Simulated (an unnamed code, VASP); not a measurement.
**Two plane-wave programs on GaSb3**

The input INCAR:

```
ALGO = Normal ; EDIFF = 1E-6
ENCUT = 520 ; GGA = PE
ISIF = 2 ; ISMEAR = 0
LASPH = T ; LCHARG = F
LREAL = F ; LWAVE = F
NBANDS = 22 ; NELM = 60
PREC = Accurate ; SIGMA = 0.1
```

The input KPOINTS:

```
k-points
0
Gamma
  8 8 8
```

File POSCAR:

```
GaSb3
1.0
    0.0000000000      3.7305950000      3.7305950000
    3.7305950000      0.0000000000      3.7305950000
    3.7305950000      3.7305950000      0.0000000000
Ga Sb
1 3
Direct
    0.0000000000      0.0000000000      0.0000000000
    0.2500000000      0.2500000000      0.2500000000
    0.7620624190      0.7620624190      0.7379375810
    0.5000000000      0.5000000000      0.5000000000
```

Input for the unnamed code:

```yaml
crystal:
  lattice:
    - [0.0, 3.730595, 3.730595]
    - [3.730595, 0.0, 3.730595]
    - [3.730595, 3.730595, 0.0]
  atoms:
    - { symbol: Ga, position: [0.0, 0.0, 0.0] }
    - { symbol: Sb, position: [0.25, 0.25, 0.25] }
    - { symbol: Sb, position: [0.762062419, 0.762062419, 0.737937581] }
    - { symbol: Sb, position: [0.5, 0.5, 0.5] }
basis:
  ecutwfc: 420
kpoints:
  mp_grid: { grid: [8, 8, 8] }
hamiltonian:
  xc: pbe
scf:
  occupations: { method: gaussian, width: 0.1 }
output:
  forces: true
  stress: true
  eigenvalues: true
```

Change from the starting cell: one atom moved.

Alike in both runs: task single point; functional PBE; k mesh 8 × 8 × 8; occupations gaussian, width 0.1 eV; no spin polarisation.

```csv
,VASP,unnamed code
version,VASP 6.6.1,unnamed code
potentials or method,"VASP PAW PBE potentials, release 64 (Ga_d, Sb)","scalar-relativistic, plane waves, PAW"
plane-wave cutoff (eV),520,420
valence electrons in the cell,28,58
```

VASP gave:

* gap on the k mesh at the Fermi level (eV): none
* pressure (GPa): -1.0
* traceless stress, the component that is largest in VASP (GPa): -0.19
* rms of the force components (eV/Å): 0.066

**Question.** What did the unnamed code give for the same quantities?

**Answer.** gap on the k mesh at the Fermi level (eV): none; pressure (GPa): -0.8; traceless stress, the component that is largest in VASP (GPa): -0.19; rms of the force components (eV/Å): 0.065.

Atom by atom the forces differ by 0.001 eV/Å (rms over components). A gap of «none» marks a metal or a gap that the smearing closes. VASP's potentials hold 28 valence electrons a cell and the unnamed code's 58, so a difference there can come from the potentials and not from the codes.

Neither program's run includes spin-orbit coupling.

Cost of the runs:

|  | unnamed code | VASP |
| --- | --- | --- |
| wall time | 43 s | not given |
| run on | 1 thread | 1 core |
| processor | not recorded | AMD EPYC 7R13 (Zen 3) |
| launch command | `dft run input.yaml --threads 1 --pin off --max-ram 1331MiB --backend cpu --events-out ev --progress --plain --runs-dir out` | `mpirun -np 1 vasp_std > vasp.out` |

Each time is that of a single run on a host shared with other jobs, which can slow it. A time includes anything else that the run computed. The unnamed code was a development build. These times show the scale of the cost.
